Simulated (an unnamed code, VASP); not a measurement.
# Two plane-wave programs on Zn2Sn5N

File INCAR:

```
SYSTEM = Zn2Sn5N
ALGO = Normal
EDIFF = 1E-7
EDIFFG = -0.08
ENCUT = 1330
GGA = PE
GGA_COMPAT = .FALSE.
IBRION = 2
ISIF = 3
ISMEAR = 0
LASPH = .TRUE.
LCHARG = .FALSE.
LREAL = .FALSE.
LWAVE = .FALSE.
NELM = 120
NELMIN = 4
NSW = 36
PREC = Accurate
SIGMA = 0.2
```

Contents of KPOINTS:

```
k-points
0
G
  3 3 3
  0 0 0
```

POSCAR

```
Zn2Sn5N
1.0
    5.8341717100      0.0000000000      0.0000000000
    0.0000000000      5.8341717100      0.0000000000
    0.0000000000      0.0000000000      5.7627050500
Zn Sn N
2 5 1
Direct
    0.5000000000      0.5000000000      0.0000000000
    0.0000000000      0.0000000000      0.5000000000
    0.7129857000      0.0000000000      0.5000000000
    0.2870143000      0.0000000000      0.5000000000
    0.0000000000      0.2870143000      0.5000000000
    0.0000000000      0.7129857000      0.5000000000
    0.0000000000      0.0000000000      0.0000000000
    0.5000000000      0.5000000000      0.5000000000
```

Input for the unnamed code:

```yaml
crystal:
  lattice:
    - [5.83417171, 0.0, 0.0]
    - [0.0, 5.83417171, 0.0]
    - [0.0, 0.0, 5.76270505]
  atoms:
    - { symbol: Zn, position: [0.5, 0.5, 0.0] }
    - { symbol: Zn, position: [0.0, 0.0, 0.5] }
    - { symbol: Sn, position: [0.7129857, 0.0, 0.5] }
    - { symbol: Sn, position: [0.2870143, 0.0, 0.5] }
    - { symbol: Sn, position: [0.0, 0.2870143, 0.5] }
    - { symbol: Sn, position: [0.0, 0.7129857, 0.5] }
    - { symbol: Sn, position: [0.0, 0.0, 0.0] }
    - { symbol: "N", position: [0.5, 0.5, 0.5] }
basis:
  ecutwfc: 420
kpoints:
  mp_grid: { grid: [3, 3, 3] }
hamiltonian:
  xc: pbe
scf:
  occupations: { method: gaussian, width: 0.2 }
  lower_state_search: "off"
output:
  forces: true
  stress: true
  eigenvalues: true
relax:
  adjacent_minimum: "off"
  f_tol: 0.08
  max_steps: 16
  cell: { stress_tol: 0.8 }
```

Alike in both runs: task relaxation of cell and atoms; functional PBE; k mesh 3 × 3 × 3; occupations gaussian, width 0.2 eV; no spin polarisation.

|  | VASP | unnamed code |
| --- | --- | --- |
| version | VASP 6.6.1 | unnamed code |
| potentials or method | VASP PAW PBE potentials, release 64 (Zn, Sn_d, N_h) | scalar-relativistic, plane waves, PAW |
| plane-wave cutoff (eV) | 1330 | 420 |
| valence electrons in the cell | 99 | 99 |

The unnamed code gave:

| Property | Result |
| --- | --- |
| gap on the k mesh at the Fermi level, each at its own relaxed structure (eV) | none |
| relaxed volume (Å³/atom) | 38.33 |
| relaxed length of the cell vector where the two differ most in proportion (Å) | 8.084 |

Estimate VASP's values.

gap on the k mesh at the Fermi level, each at its own relaxed structure (eV): none; relaxed volume (Å³/atom): 38.19; relaxed length of the cell vector where the two differ most in proportion (Å): 8.067.

A gap of «none» marks a metal or a gap that the smearing closes.

The k mesh is coarse, so the values compare programs but aren't converged. Noted on VASP's run: the volume moved by over 15 %.

Run times:

|  | unnamed code | VASP |
| --- | --- | --- |
| wall time | 70 s | not given |
| run on | 1 thread | 1 core |
| processor | Intel Xeon 6975P-C (Granite Rapids) | Intel Xeon 6975P-C (Granite Rapids) |
| launch command | `dft run input.yaml --threads 1 --pin off --max-ram 2560MiB --backend cpu --events-out ev --progress --plain --runs-dir out` | `mpirun -np 1 vasp_std > vasp.out` |

Each run was timed once on a shared host, so it is rough. The unnamed code's time covers its whole relaxation, of 17 steps. The unnamed code was a development build. These times show the scale of the cost.
